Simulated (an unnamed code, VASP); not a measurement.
Two plane-wave programs on P

File INCAR:

```
SYSTEM = P
PREC     = Accurate       ! precision mode
ENCUT    = 520            ! plane-wave cutoff, eV
EDIFF    = 1E-6           ! SCF threshold, eV
ISMEAR   = 0              ! smearing method
SIGMA    = 0.05           ! smearing width, eV
LREAL    = .False.        ! projectors in reciprocal space
LASPH    = .True.         ! aspherical terms in the spheres
NELM     = 60             ! most SCF steps
ALGO     = Fast           ! electronic algorithm
ISIF     = 2              ! what is computed and relaxed
LWAVE    = .False.        ! write WAVECAR
LCHARG   = .False.        ! write CHGCAR
GGA      = PS             ! functional
NBANDS   = 18             ! bands
```

KPOINTS

```
Automatic mesh
0
Gamma
  8 1 6
  0 0 0
```

Contents of POSCAR:

```
P
1.0
    3.3612018400      0.0527785622     -0.0675268662
    0.5602486370     33.3587492207     -0.4148084566
   -0.0952545982     -0.0551231087      4.9546622948
P
4
Direct
    0.0314153720      0.9789205504      0.6081887492
   -0.0111448328      0.0300942134      0.4157315037
    0.5325748627      0.0227665259      0.0686989850
    0.4471545980      0.9682187103      0.9073807622
```

Input for the unnamed code:

```yaml
crystal:
  lattice:
    - [3.36120184, 0.0527785622, -0.0675268662]
    - [0.560248637, 33.3587492207, -0.4148084566]
    - [-0.0952545982, -0.0551231087, 4.9546622948]
  atoms:
    - { symbol: P, position: [0.031415372, 0.9789205504, 0.6081887492] }
    - { symbol: P, position: [-0.0111448328, 0.0300942134, 0.4157315037] }
    - { symbol: P, position: [0.5325748627, 0.0227665259, 0.068698985] }
    - { symbol: P, position: [0.447154598, 0.9682187103, 0.9073807622] }
basis:
  ecutwfc: 420
kpoints:
  mp_grid: { grid: [8, 1, 6] }
hamiltonian:
  xc: pbesol
scf:
  occupations: { method: gaussian, width: 0.05 }
output:
  forces: true
  stress: true
  eigenvalues: true
```

Change from the starting cell: all atoms moved at random (sigma 0.15 Å a component), cell strained at random (sigma 0.05).

Alike in both runs: task single point; functional PBEsol; k mesh 8 × 1 × 6; occupations gaussian, width 0.05 eV; no spin polarisation.

|  | VASP | unnamed code |
| --- | --- | --- |
| version | VASP 6.6.1 | unnamed code |
| potentials or method | VASP PAW PBE potentials, release 64 (P) | scalar-relativistic, plane waves, PAW |
| plane-wave cutoff (eV) | 520 | 420 |
| valence electrons in the cell | 20 | 20 |

|  | VASP | unnamed code | unnamed code less VASP |
| --- | --- | --- | --- |
| gap on the k mesh at the Fermi level (eV) | none | none | - |
| rms of the force components (eV/Å) | 2.417 | 2.440 | +0.0225 |

VASP's potentials were made for PBE, not for PBEsol. Atom by atom the forces differ by 0.027 eV/Å (rms over components). A gap of «none» marks a metal or a gap that the smearing closes. With one functional, cell and mesh, what is left measures potentials, basis and numerics.

Cost of the runs:

|  | unnamed code | VASP |
| --- | --- | --- |
| wall time | 14 s | not given |
| run on | 2 threads | 1 core |
| processor | Intel Xeon Platinum 8259CL (Skylake/Cascade Lake) | virtual AMD Turin |
| launch command | `dft run input.yaml --threads 2 --pin off --max-ram 5120MiB --backend cpu --events-out ev --progress --plain --runs-dir out` | `mpirun -np 1 vasp_std > vasp.out` |

Each time is that of a single run on a shared host, so it is rough. A run may also have computed things that aren't shown. The unnamed code was a development build.
